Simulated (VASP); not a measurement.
# TiPt3 (Pm-3m) in VASP: electric field gradients with PBE

Aim: the electric field gradients of TiPt3 with PBE.

Program: VASP 6.6.1. These are calculated values, not measurements. Logs are shortened: lines on timing, memory, paths and dates and some standing lists are left out, and cuts for length are marked.

## (1) The cell of the first run

It takes space group Pm-3m (No. 221, cubic). Conventional cell: a = 3.897 Å, b = 3.897 Å, c = 3.897 Å, α = 90.00°, β = 90.00°, γ = 90.00°. Within 3.6 Å of Ti (site symmetry m-3m) lie 12 Pt at 2.76 Å. Pt (site symmetry 4/mmm) has 4 Ti at 2.76 Å and 8 Pt at 2.76 Å within 3.6 Å.

## (2) Electric field gradients, PBE, non-collinear spin, zero start, spin-orbit coupling

The input, INCAR:

```
SYSTEM = TiPt3
  PREC = Accurate
  ENCUT = 520
  EDIFF = 1E-8
  ISMEAR = -1
  SIGMA = 0.05
  LREAL = .FALSE.
  LASPH = .TRUE.
  NELM = 150
  ALGO = Normal
  ISIF = 2
  LWAVE = .FALSE.
  LCHARG = .FALSE.
  MAGMOM = 0 0 0 0 0 0 0 0 0 0 0 0
  LORBIT = 11
  LSORBIT = .TRUE.
  GGA_COMPAT = .FALSE.
  LORBMOM = .TRUE.
  LMAXMIX = 4
  GGA = PE
  LEFG = .TRUE.
  NBANDS = 56
```

The input, KPOINTS:

```
Automatic mesh
0
G
  9 9 9
  0 0 0
```

The input, POSCAR:

```
TiPt3
1.0
    3.8970000000      0.0000000000      0.0000000000
    0.0000000000      3.8970000000      0.0000000000
    0.0000000000      0.0000000000      3.8970000000
Ti Pt
1 3
Direct
    0.0000000000      0.0000000000      0.0000000000
    0.0000000000      0.5000000000      0.5000000000
    0.5000000000      0.0000000000      0.5000000000
    0.5000000000      0.5000000000      0.0000000000
```

Potentials or basis: VASP PAW PBE potentials, release 64 (Ti_sv, Pt).

Command:

```sh
$ cat potpaw_PBE.64/Ti_sv/POTCAR potpaw_PBE.64/Pt/POTCAR > POTCAR
$ mpirun -np 1 vasp_ncl > vasp.out
```

OUTCAR:

```text
SYSTEM = TiPt3
   PREC = Accurate
   ENCUT = 520
   EDIFF = 1E-8
   ISMEAR = -1
   LREAL = .FALSE.
   LASPH = .TRUE.
   NELM = 150
   ISIF = 2
   LORBIT = 11
   LSORBIT = .TRUE.
   GGA = PE

 ion  position               nearest neighbor table
   1  0.000  0.000  0.000-   2 2.76   3 2.76   4 2.76   2 2.76   3 2.76   2 2.76   4 2.76   2 2.76
                             3 2.76   4 2.76   3 2.76   4 2.76
   2  0.000  0.500  0.500-   1 2.76   3 2.76   4 2.76   1 2.76   4 2.76   1 2.76   3 2.76   1 2.76
                             3 2.76   4 2.76   4 2.76   3 2.76
   3  0.500  0.000  0.500-   1 2.76   2 2.76   4 2.76   1 2.76   4 2.76   2 2.76   4 2.76   4 2.76
                             1 2.76   2 2.76   1 2.76   2 2.76
   4  0.500  0.500  0.000-   1 2.76   2 2.76   3 2.76   2 2.76   3 2.76   1 2.76   3 2.76   3 2.76
                             1 2.76   2 2.76   2 2.76   1 2.76

  LATTYP: Found a simple cubic cell.
 ALAT       =     3.8970000000

  Lattice vectors:

 A1 = (   3.8970000000,   0.0000000000,   0.0000000000)
 A2 = (   0.0000000000,   3.8970000000,   0.0000000000)
 A3 = (   0.0000000000,   0.0000000000,   3.8970000000)

Analysis of symmetry for initial positions (statically):
=====================================================================
 Subroutine PRICEL returns:
 Original cell was already a primitive cell.

 Routine SETGRP: Setting up the symmetry group for a
 simple cubic supercell.

 Subroutine GETGRP returns: Found 48 space group operations
 (whereof 48 operations were pure point group operations)
 out of a pool of 48 trial point group operations.

The static configuration has the point symmetry O_h .

Analysis of symmetry for dynamics (positions and initial velocities):
=====================================================================
 Subroutine PRICEL returns:
 Original cell was already a primitive cell.

 Routine SETGRP: Setting up the symmetry group for a
 simple cubic supercell.

 Subroutine GETGRP returns: Found 48 space group operations
 (whereof 48 operations were pure point group operations)
 out of a pool of 48 trial point group operations.

The dynamic configuration has the point symmetry O_h .

Analysis of structural, dynamic, and magnetic symmetry:
=====================================================================
 Subroutine PRICEL returns:
 Original cell was already a primitive cell.

 Routine SETGRP: Setting up the symmetry group for a
 simple cubic supercell.

 Subroutine GETGRP returns: Found 48 space group operations
 (whereof 48 operations were pure point group operations)
 out of a pool of 48 trial point group operations.

The overall configuration has the point symmetry O_h .

 Subroutine INISYM returns: Found 48 space group operations
 (whereof 48 operations are pure point group operations),
 and found     1 'primitive' translations

----------------------------------------------------------------------------------------

                                     Primitive cell

  volume of cell :      59.1822

  direct lattice vectors                    reciprocal lattice vectors
     3.897000000  0.000000000  0.000000000     0.256607647  0.000000000  0.000000000
     0.000000000  3.897000000  0.000000000     0.000000000  0.256607647  0.000000000
     0.000000000  0.000000000  3.897000000     0.000000000  0.000000000  0.256607647

  length of vectors
     3.897000000  3.897000000  3.897000000     0.256607647  0.256607647  0.256607647

  position of ions in fractional coordinates (direct lattice)
     0.000000000  0.000000000  0.000000000
     0.000000000  0.500000000  0.500000000
     0.500000000  0.000000000  0.500000000
     0.500000000  0.500000000  0.000000000

  ion indices of the primitive-cell ions
   primitive index   ion index
                 1           1
                 2           2
                 3           3
                 4           4

----------------------------------------------------------------------------------------

 KPOINTS: Automatic mesh

Automatic generation of k-mesh.
 Grid dimensions read from file:
 generate k-points for:    9    9    9

 Generating k-lattice:

  Cartesian coordinates                     Fractional coordinates (reciprocal lattice)
     0.028511961  0.000000000  0.000000000     0.111111111  0.000000000  0.000000000
     0.000000000  0.028511961  0.000000000     0.000000000  0.111111111  0.000000000
     0.000000000  0.000000000  0.028511961     0.000000000  0.000000000  0.111111111

  Length of vectors
     0.028511961  0.028511961  0.028511961

  Shift w.r.t. Gamma in fractional coordinates (k-lattice)
[... 1480 lines left out ...]
 [bands above 54 left out]

------------------------ aborting loop because EDIFF is reached ----------------------------------------

  FORCE on cell =-STRESS in cart. coord.  units (eV):
  Direction    XX          YY          ZZ          XY          YZ          ZX
  --------------------------------------------------------------------------------------
  -------------------------------------------------------------------------------------
  Total        3.5725744      3.5725744      3.5725744      0.0000000      0.0000000     -0.0000000
  in kB       96.7165162     96.7165162     96.7165162      0.0000000      0.0000000     -0.0000000
  external PRESSURE =      96.7165162 kB  Pullay stress =       0.0000000 kB

 VOLUME and BASIS-vectors are now :
 -----------------------------------------------------------------------------
  energy-cutoff  :      520.00
  volume of cell :       59.18
      direct lattice vectors                 reciprocal lattice vectors
     3.897000000  0.000000000  0.000000000     0.256607647  0.000000000  0.000000000
     0.000000000  3.897000000  0.000000000     0.000000000  0.256607647  0.000000000
     0.000000000  0.000000000  3.897000000     0.000000000  0.000000000  0.256607647

 POSITION                                       TOTAL-FORCE (eV/Angst)
 -----------------------------------------------------------------------------------
      0.00000      0.00000      0.00000         0.000000      0.000000      0.000000
      0.00000      1.94850      1.94850         0.000000      0.000000      0.000000
      1.94850      0.00000      1.94850         0.000000      0.000000      0.000000
      1.94850      1.94850      0.00000         0.000000      0.000000      0.000000
 -----------------------------------------------------------------------------------
    total drift:                                0.000000      0.000000      0.000000

  FREE ENERGIE OF THE ION-ELECTRON SYSTEM (eV)
  ---------------------------------------------------
  free  energy   TOTEN  =       -30.5661101130 eV

  energy  without entropy=      -30.5547872389  energy(sigma->0) =      -30.56044868

 Electric field gradients (V/A^2)
---------------------------------------------------------------------
 ion       V_xx      V_yy      V_zz      V_xy      V_xz      V_yz
---------------------------------------------------------------------
   1      -0.000    -0.000    -0.000     0.000    -0.000    -0.000
   2     -60.582    30.291    30.291     0.000    -0.000     0.000
   3      30.291   -60.582    30.291    -0.000    -0.000    -0.000
   4      30.291    30.291   -60.582     0.000    -0.000     0.000
---------------------------------------------------------------------

 Electric field gradients after diagonalization (V/A^2)
 (convention: |V_zz| > |V_xx| > |V_yy|)
----------------------------------------------------------------------
 ion       V_xx      V_yy      V_zz     asymmetry (V_yy - V_xx)/ V_zz
----------------------------------------------------------------------
   1      -0.000    -0.000    -0.000      -0.545
   2      30.291    30.291   -60.582       0.000
   3      30.291    30.291   -60.582       0.000
   4      30.291    30.291   -60.582       0.000
----------------------------------------------------------------------

           NMR quadrupolar parameters

 Cq : quadrupolar parameter    Cq=e*Q*V_zz/h
 eta: asymmetry parameters     (V_yy - V_xx)/ V_zz
 Q  : nuclear electric quadrupole moment in mb (millibarn)
----------------------------------------------------------------------
 ion       Cq(MHz)       eta       Q (mb)
----------------------------------------------------------------------
   1      -0.000      -0.545       1.000
   2      -0.146       0.000       1.000
   3      -0.146       0.000       1.000
   4      -0.146       0.000       1.000
----------------------------------------------------------------------

 orbital moment (x)

 # of ion     p       d       tot
 ----------------------------------------
  1         0.000  -0.000  -0.000
  2        -0.000   0.000   0.000
  3         0.000  -0.000  -0.000
  4        -0.000  -0.000  -0.000
 ----------------------------------------
           -0.000  -0.000  -0.000

 orbital moment (y)

 # of ion     p       d       tot
 ----------------------------------------
  1         0.000  -0.000  -0.000
  2        -0.000   0.000   0.000
  3         0.000  -0.000  -0.000
  4        -0.000   0.000   0.000
 ----------------------------------------
           -0.000   0.000   0.000

 orbital moment (z)

 # of ion     p       d       tot
 ----------------------------------------
  1         0.000   0.000   0.000
  2         0.000   0.000   0.000
  3         0.000  -0.000  -0.000
  4         0.000   0.000   0.000
 ----------------------------------------
            0.000   0.000   0.000

 Spin-Orbit-Coupling matrix elements

 Ion:    1  E_soc:     -0.0131316
 l=   1
     0.0000000    -0.0019002    -0.0019002
    -0.0019002     0.0000000    -0.0019002
    -0.0019002    -0.0019002     0.0000000
 l=   2
     0.0000000    -0.0001233     0.0000000    -0.0001233    -0.0001651
    -0.0001233     0.0000000    -0.0001239    -0.0001233    -0.0000413
     0.0000000    -0.0001239     0.0000000    -0.0001239     0.0000000
    -0.0001233    -0.0001233    -0.0001239     0.0000000    -0.0000413
    -0.0001651    -0.0000413     0.0000000    -0.0000413     0.0000000
 l=   3
     0.0000000     0.0000000     0.0000000     0.0000000     0.0000000     0.0000000     0.0000000
     0.0000000     0.0000000     0.0000000     0.0000000     0.0000000     0.0000000     0.0000000
     0.0000000     0.0000000     0.0000000     0.0000000     0.0000000     0.0000000     0.0000000
     0.0000000     0.0000000     0.0000000     0.0000000     0.0000000     0.0000000     0.0000000
[... 49 lines left out ...]
 l=   2
     0.0000000    -0.0150713     0.0000000    -0.0150713    -0.0611628
    -0.0150713     0.0000000    -0.0493660    -0.0134092    -0.0209262
     0.0000000    -0.0493660     0.0000000    -0.0493660     0.0000000
    -0.0150713    -0.0134092    -0.0493660     0.0000000    -0.0209262
    -0.0611628    -0.0209262     0.0000000    -0.0209262     0.0000000
 l=   3
     0.0000000     0.0000000     0.0000000     0.0000000     0.0000000     0.0000000     0.0000000
     0.0000000     0.0000000     0.0000000     0.0000000     0.0000000     0.0000000     0.0000000
     0.0000000     0.0000000     0.0000000     0.0000000     0.0000000     0.0000000     0.0000000
     0.0000000     0.0000000     0.0000000     0.0000000     0.0000000     0.0000000     0.0000000
     0.0000000     0.0000000     0.0000000     0.0000000     0.0000000     0.0000000     0.0000000
     0.0000000     0.0000000     0.0000000     0.0000000     0.0000000     0.0000000     0.0000000
     0.0000000     0.0000000     0.0000000     0.0000000     0.0000000     0.0000000     0.0000000

 total charge

# of ion       s       p       d       tot
------------------------------------------
    1        2.213   6.162   1.809  10.184
    2        0.704   0.700   8.057   9.461
    3        0.704   0.700   8.057   9.461
    4        0.704   0.700   8.057   9.461
--------------------------------------------------
tot          4.325   8.263  25.978  38.567

 magnetization (x)

# of ion       s       p       d       tot
------------------------------------------
    1        0.000   0.000   0.000   0.000
    2       -0.000   0.000   0.000   0.000
    3       -0.000   0.000   0.000  -0.000
    4        0.000   0.000  -0.000  -0.000
--------------------------------------------------
tot          0.000   0.000   0.000   0.000

 magnetization (y)

# of ion       s       p       d       tot
------------------------------------------
    1        0.000  -0.000   0.000   0.000
    2       -0.000  -0.000   0.000  -0.000
    3        0.000  -0.000   0.000   0.000
    4       -0.000  -0.000   0.000   0.000
--------------------------------------------------
tot          0.000  -0.000   0.000   0.000

 magnetization (z)

# of ion       s       p       d       tot
------------------------------------------
    1        0.000  -0.000   0.000   0.000
    2       -0.000  -0.000  -0.000  -0.000
    3        0.000   0.000   0.000   0.000
    4        0.000  -0.000  -0.000  -0.000
--------------------------------------------------
tot          0.000  -0.000  -0.000  -0.000
```

Run time: 8.8 min. Hardware: 1 thread of Intel Xeon 8481C, shared host; peak memory 0.38 GiB.

Results:

* Free energy: -30.5661 eV
* Pressure: 9.7 GPa
* Net moment: 0.00 μB per cell
* Largest electric field gradient by atom: Ti -0.0; Pt -60.6 V/Å²
* Valence electrons inside the program's atomic spheres: Ti 10.18; Pt 9.46

Moments on the atoms (μB; x, y, z):
```
Ti  0.00 0.00 0.00
Pt  0.00 0.00 0.00
Pt  0.00 0.00 0.00
Pt  0.00 0.00 0.00
```

Electric field gradients, principal values (V/Å²):
| atom | least | middle | greatest (by size) |
| --- | --- | --- | --- |
| 1 Ti | 0.000 | 0.000 | 0.000 |
| 2 Pt | 30.291 | 30.291 | -60.582 |
| 3 Pt | 30.291 | 30.291 | -60.582 |
| 4 Pt | 30.291 | 30.291 | -60.582 |

Caveat: the cell stands under pressure; without QUAD_EFG the Cq values of the log hold for a quadrupole moment of 1 mb, not for the nuclei.
